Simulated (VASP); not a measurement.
Write the native input for VASP 6.6.1 that does the following.

| Quantity | Value |
| --- | --- |
| Task | single point |
| Functional | PBE |
| Potentials or basis | VASP PAW PBE potentials, release 64 (Fe) |
| Cutoff | 520 eV |
| k mesh | 17 × 17 × 5 |
| Occupations | fermi-dirac, width 0.1 eV |
| Spin | no spin polarisation |
| Dipole correction | no |
| Further INCAR settings | ALGO = Normal; EDIFF = 1e-06; NBANDS = 24 |

The structure of Fe lies in POSCAR:

```
Fe
1.0
    2.4832794060      0.0000000000      0.0000000000
   -1.2416397030      2.1505830503      0.0000000000
    0.0000000000      0.0000000000      7.9932105925
Fe
4
Direct
    1.0000000000      1.0000000000      0.0000000000
    0.0000000000      0.0000000000      0.5000000000
    0.3333333333      0.6666666667      0.2500000000
    0.6666666667      0.3333333333      0.7500000000
```

This cell differs from its parent crystal: volume scaled by 1.04.

These files were run (other wordings do the same):

INCAR

```
SYSTEM = Fe
ALGO = Normal ; EDIFF = 1E-6
ENCUT = 520 ; GGA = PE
ISIF = 2 ; ISMEAR = -1
LASPH = .TRUE. ; LCHARG = .FALSE.
LREAL = .FALSE. ; LWAVE = .FALSE.
NBANDS = 24 ; NELM = 80
PREC = Accurate ; SIGMA = 0.1
```

KPOINTS

```
k-points
0
G
  17 17 5
  0 0 0
```

Potentials or basis: VASP PAW PBE potentials, release 64 (Fe).

Run with:

```console
$ cat potpaw_PBE.64/Fe/POTCAR > POTCAR
$ mpirun -np 1 vasp_std > vasp.out
```

Results of the run:

```
Pressure               : -10.7 GPa
Band gap on the k mesh : zero (band 16 reaches 7.24 eV, above the bottom of band 17 at 5.63 eV)
```

Caveat: the run has no spin polarisation.

Run time: 41 s on 1 thread of Intel(R) Xeon(R) 6975P-C (Granite Rapids), with other jobs on the host, peak memory 0.2 GiB.
